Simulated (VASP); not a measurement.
Write the native input for VASP 6.6.1 that does the following.

* Task: single point
* Functional: LDA
* Potentials or basis: VASP PAW LDA potentials, release 64 (K_sv, Ca_sv, Cl)
* Cutoff: 520 eV
* k mesh: 4 × 4 × 4
* Occupations: gaussian, width 0.05 eV
* Spin: no spin polarisation
* Dipole correction: no
* Further INCAR settings: ALGO = Normal; EDIFF = 1e-06; NBANDS = 28

The structure of KCaCl3 lies in POSCAR:

```
KCaCl3
1.0
    5.1777820800      0.0000000000      0.0000000000
    0.0000000000      5.1777820800      0.0000000000
    0.0000000000      0.0000000000      5.8250048400
K Ca Cl
1 1 3
Direct
    0.0000000000      0.0000000000      0.0000000000
    0.5000000000      0.5000000000      0.5000000000
    0.0000000000      0.5000000000      0.5000000000
    0.5000000000      0.0000000000      0.5000000000
    0.5000000000      0.5000000000      0.0000000000
```

This cell differs from its parent crystal: strain -0.040 along x and y, +0.080 along z.

One way to write it, as run:

INCAR

```
  PREC = Accurate
  ENCUT = 520
  EDIFF = 1E-6
  ISMEAR = 0
  SIGMA = 0.05
  LREAL = False
  LASPH = True
  NELM = 60
  ALGO = Normal
  ISIF = 2
  LWAVE = False
  LCHARG = True
  GGA = CA
  LELF = True
  LVHAR = True
  NBANDS = 28
```

KPOINTS

```
regular mesh
0
Gamma
  4 4 4
```

Potentials or basis: VASP PAW LDA potentials, release 64 (K_sv, Ca_sv, Cl).

Launch:

```bash
$ cat potpaw_LDA.64/K_sv/POTCAR potpaw_LDA.64/Ca_sv/POTCAR potpaw_LDA.64/Cl/POTCAR > POTCAR
$ mpirun -np 1 vasp_std > vasp.out
```

Results of the run:

* Pressure: -1.8 GPa
* Band gap on the k mesh: 4.20 eV (least direct gap 4.58 eV)

Caveat: the cell differs from its parent crystal (strain -0.040 along x and y, +0.080 along z).

Wall time 60 s on 1 thread of Intel Xeon 8481C, with other jobs on the host, peak memory 0.26 GiB.
